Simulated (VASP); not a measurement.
**Al16O: single point with PBE**

System: Al16O, a slab with vacuum.

```xyz
17
Lattice="5.7135 0.0000 0.0000 0.0000 8.0801 0.0000 0.0000 0.0000 19.7433" Properties=species:S:1:pos:R:3 pbc="T T T"
Al    1.4284    2.0200    4.0000
Al    1.4284    6.0601    4.0000
Al    4.2851    2.0200    4.0000
Al    4.2851    6.0601    4.0000
Al    0.0000    0.0000    5.4284
Al    0.0000    4.0401    5.4284
Al    2.8568    0.0000    5.4284
Al    2.8568    4.0401    5.4284
Al    1.4284    2.0200    6.9012
Al    1.4284    6.0601    6.9012
Al    4.2851    2.0200    6.9012
Al    4.2851    6.0601    6.9012
Al    0.0000    0.0000    8.2433
Al    0.0000    4.0401    8.2433
Al    2.8568    0.0000    8.2433
Al    2.8568    4.0401    8.2433
O     0.0000    1.2120    9.3902
```

```
Program             : VASP 6.6.1
Task                : single point
Functional          : PBE
Potentials or basis : VASP PAW PBE potentials, release 64 (Al, O)
Cutoff              : 520 eV
k mesh              : 5 × 4 × 1
Occupations         : gaussian, width 0.1 eV
Spin                : no spin polarisation
```

```
Largest force          : 0.870 eV/Å
Band gap on the k mesh : zero (bands 27 and 28 overlap by 0.72 eV)
```

Forces in eV/Å, atoms in the order of the input:
```
Al   0.079  0.022  0.197
Al   0.014 -0.059  0.216
Al  -0.079  0.022  0.197
Al  -0.014 -0.059  0.216
Al   0.000  0.136 -0.114
Al   0.000  0.020 -0.180
Al   0.000  0.078 -0.215
Al   0.000  0.004 -0.247
Al   0.046  0.003 -0.017
Al   0.025  0.128  0.044
Al  -0.046  0.003 -0.017
Al  -0.025  0.128  0.044
Al   0.000 -0.820 -0.292
Al   0.000 -0.304  0.221
Al   0.000 -0.094 -0.052
Al   0.000 -0.006 -0.056
O    0.000  0.799  0.054
```

Levels at points of the mesh, in eV from the Fermi level:
```tsv
k point	band 24	band 25	band 26	band 27	band 28	band 29	band 30	band 31
(0.00, 0.00, 0.00)	-1.11	-0.93	-0.49	-0.42	-0.36	0.27	0.35	0.69
(0.00, 0.50, 0.00)	-0.83	-0.77	-0.67	-0.59	-0.42	0.34	0.47	0.72
```

Wall time 12 min on 1 thread of Oxide Virtual Turin-like Processor, with other jobs on the host, peak memory 0.78 GiB.
